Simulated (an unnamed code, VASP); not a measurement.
## Ni: VASP beside the unnamed code

```xyz
6
Lattice="2.4894 0.0000 0.0000 0.0000 2.4894 0.0000 0.0000 0.0000 24.8013" Properties=species:S:1:pos:R:3 pbc="T T T"
Ni    0.6223    0.6223    8.0503
Ni    1.8670    1.8670    9.7462
Ni    0.6223    0.6223   11.5204
Ni    1.8670    1.8670   13.2809
Ni    0.6223    0.6223   15.0551
Ni    1.8670    1.8670   16.7510
```

Alike in both runs: functional PBE; k mesh 16 × 16 × 1; occupations fermi-dirac, width 0.1 eV; collinear spin.

The unnamed code relaxed the structure, and its values are those at the end. VASP's run is a single point on that final structure, the one shown.

```csv
,VASP,unnamed code
version,VASP 6.6.1,unnamed code
potentials or method,"VASP PAW PBE potentials, release 64 (Ni)","PAW with the unnamed code's default frozen-core files, scalar-relativistic"
plane-wave cutoff (eV),520,420
valence electrons in the cell,60,108
```

```tsv
	VASP	unnamed code	unnamed code less VASP
rms of the force components (eV/Å)	0.003	0.000	-0.0029
net moment per atom (μB)	0.65	0.66	+0.013
size of the moment on the site where the two differ most (μB)	0.64	0.68	+0.043
```

Site moments also hang on the region over which each program counts them. VASP's potentials hold 60 valence electrons a cell and the unnamed code's 108, so a difference there can come from the potentials and not from the codes. The unnamed code's warnings: stress scf threshold loose.

Time and hardware:

- unnamed code: 285 s of wall time on 3 threads of an Arm Neoverse V1, started by `dft run input.yaml --threads 3 --pin off --max-ram 9216MiB --backend cpu --events-out ev --progress --plain --runs-dir out`.

Each run was timed once on a shared host, so it is rough. The unnamed code's time covers its whole relaxation, of 4 steps. The unnamed code was a development build.
